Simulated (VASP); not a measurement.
Runs of VASP 6.6.1 on MgSe. The structure is that of space group P6_3mc (No. 186), or close to it. The cells are those of the table. 

```tsv
task	cell	cutoff (eV)	gap on the mesh (eV)	pressure (GPa)	largest force (eV/Å)
single point	a = 4.193, b = 4.193, c = 6.771 Å, angles 90.0, 90.0, 120.0°, 4 atoms	600	2.75	2.1	0.01
single point	a = 4.277, b = 4.277, c = 6.906 Å, angles 90.0, 90.0, 120.0°, 4 atoms	600	2.49	-0.7	0.01
electric field gradients	a = 4.193, b = 4.193, c = 6.771 Å, angles 90.0, 90.0, 120.0°, 4 atoms	520	2.75	2.1	0.01
electric field gradients	a = 4.235, b = 4.235, c = 6.839 Å, angles 90.0, 90.0, 120.0°, 4 atoms	520	(a)	0.6	0.01
electric field gradients	a = 4.277, b = 4.277, c = 6.906 Å, angles 90.0, 90.0, 120.0°, 4 atoms	520	2.49	-0.7	0.01
```

Alike in all rows: level PBE; potentials or basis VASP PAW PBE potentials, release 64 (Mg, Se); no spin polarisation; k mesh 7 × 7 × 4; smearing fermi-dirac 0.01 eV.

**Question.** Fill in the values left out.

**Answer.** (a) 2.62.

A k mesh can miss the band edges, and the runs leave out spin-orbit coupling on Se.

Timing: 5 timed runs behind this (inputs of 4 atoms) took 19 to 22 s of wall time each (median 22 s), on one MPI rank of Intel Xeon 6975P-C (Granite Rapids). Launch command: `mpirun -np 1 vasp_std > vasp.out`. The hosts were shared, so the times are rough.
